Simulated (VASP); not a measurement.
## GaN: single point with PBE

GaN:

```
CELL_PARAMETERS angstrom
2.13413 -2.13413 0.00000
2.13413 0.00000 -2.13413
8.82520 8.82520 8.82520
ATOMIC_POSITIONS crystal
Ga 0.00000 0.00000 0.36273
Ga 0.33333 0.33333 0.20152
Ga 0.66667 0.66667 0.52395
Ga 0.00000 0.00000 0.84638
Ga 0.33333 0.33333 0.68516
Ga 0.66667 0.66667 0.04030
N 0.66667 0.66667 0.28213
N 0.00000 0.00000 0.12091
N 0.33333 0.33333 0.44334
N 0.66667 0.66667 0.76577
N 0.00000 0.00000 0.60456
N 0.33333 0.33333 0.92699
```

This cell differs from its parent crystal: the distance across one plane changed.

```json
{
 "Program": "VASP 6.6.1",
 "Task": "single point",
 "Functional": "PBE",
 "Potentials or basis": "VASP PAW PBE potentials, release 64 (Ga_d, N)",
 "Cutoff": "520 eV",
 "k mesh": "13 × 13 × 3",
 "Occupations": "gaussian, width 0.05 eV",
 "Spin": "no spin polarisation"
}
```

```json
{"Pressure": "-1.8 GPa", "Largest force": "2.611 eV/Å", "Band gap on the k mesh": "zero (bands 54 and 55 overlap by 0.66 eV)"}
```

Forces on the atoms (eV/Å):
```
Ga   0.259  0.259  0.259
Ga   0.379  0.379  0.379
Ga   0.180  0.180  0.180
Ga   0.951  0.951  0.951
Ga   0.149  0.149  0.149
Ga  -1.507 -1.507 -1.507
N   -0.307 -0.307 -0.307
N   -0.505 -0.505 -0.505
N   -0.206 -0.206 -0.206
N   -0.154 -0.154 -0.154
N   -0.167 -0.167 -0.167
N    0.929  0.929  0.929
```

Stress tensor (GPa, compression positive):
```
-1.80 -3.50 -3.50
-3.50 -1.80 -3.50
-3.50 -3.50 -1.80
```

Levels at points of the mesh, in eV from the Fermi level:
| k point | band 52 | band 53 | band 54 | band 55 | band 56 | band 57 |
| --- | --- | --- | --- | --- | --- | --- |
| (0.00, 0.00, 0.00) | -0.77 | 0.16 | 0.16 | 0.45 | 2.50 | 2.83 |

Wall time 21 min on 1 thread of Intel Xeon 8259CL, on a shared host, peak memory 0.46 GiB.

Caveat: the cell differs from its parent crystal (the distance across one plane changed); semilocal functionals underestimate gaps, so a narrow gap can read as zero; forces of over 1 eV/Å act on the atoms, so gaps and moduli don't describe the material at rest.
